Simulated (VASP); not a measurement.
The system is MnSe.

```
Mn Se
1.0
     0.00000    2.72000    2.72000
     2.72000    0.00000    2.72000
     2.72000    2.72000    0.00000
Mn Se
1 1
Direct
  0.00000 0.00000 0.00000
  0.50000 0.50000 0.50000
```

Program: VASP 6.6.1. Alike in all runs: task single point; spin collinear, ferromagnetic start; cell as given; k mesh 11 × 11 × 11; cutoff (eV) 500; smearing fermi-dirac 0.1 eV.

**Question.** Order these runs on this cell by their pressure, lowest first.
A. level BLYP; potentials or basis VASP PAW PBE potentials, release 64 (Mn_pv, Se)
B. level PBEsol; potentials or basis VASP PAW PBE potentials, release 64 (Mn_pv, Se)
C. level LDA; potentials or basis VASP PAW LDA potentials, release 64 (Mn_pv, Se)

**Answer.** C (-9.8 GPa), B (-5.3 GPa), A (2.3 GPa).

Caveats: a cell with one magnetic atom can't hold antiferromagnetic order, which such compounds often take; the cell stands under tension (at least some runs); the PAW data sets were made with another functional, which shifts forces and pressure a little (at least some runs).

Wall-clock times with 2 atoms in the input: LDA single point, 74 s; BLYP single point, 84 s; PBEsol single point, 86 s. They ran on one MPI rank of Intel Xeon Platinum 8259CL (Skylake/Cascade Lake). The times give a sense of scale, and aren't a controlled comparison. The hosts were shared with other jobs, which can slow a run.
